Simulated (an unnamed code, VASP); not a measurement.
# One calculation of TiAl, two programs

```
CELL_PARAMETERS angstrom
3.03817 0.00000 0.00000
0.00000 3.12409 0.00000
0.00000 0.00000 3.12409
ATOMIC_POSITIONS crystal
Ti 0.00000 0.00000 0.00000
Al 0.50000 0.50000 0.50000
```

Change from the starting cell: normal strain along x -0.0275, normal strain along y +0.0000.

Alike in both runs: task single point; functional LDA; k mesh 14 × 14 × 14; occupations gaussian, width 0.15 eV; no spin polarisation.

|  | VASP | unnamed code |
| --- | --- | --- |
| version | VASP 6.6.1 | unnamed code |
| potentials or method | VASP PAW LDA potentials, release 64 (Ti_sv, Al), cutoff 520 eV | scalar-relativistic, plane waves, PAW |
| valence electrons in the cell | 15 | 15 |

```csv
,VASP,unnamed code,unnamed code less VASP
gap on the k mesh at the Fermi level (eV),none,none,-
pressure (GPa),3.9,3.8,-0.15
"traceless stress, the component that is largest in VASP (GPa)",-0.79,-0.78,+0.005
```

LDA's correlation is that of Perdew and Zunger in VASP and of Perdew and Wang (1992) in the unnamed code. A gap of «none» marks a metal or a gap that the smearing closes.

Run times:

|  | VASP | unnamed code |
| --- | --- | --- |
| wall time | not given | 2.7 s |
| run on | 1 core | 1 thread |
| processor | Intel Xeon 6975P-C (Granite Rapids) | AMD EPYC 9R45 (Zen 5) |
| launch command | `mpirun -np 1 vasp_std > vasp.out` | `dft run input.yaml --threads 1 --pin off --max-ram 2048MiB --backend cpu --events-out ev --progress --plain --runs-dir out` |

Each time is that of a single run on a host shared with other jobs, which can slow it. A run may also have computed things that aren't shown. The unnamed code was a development build.
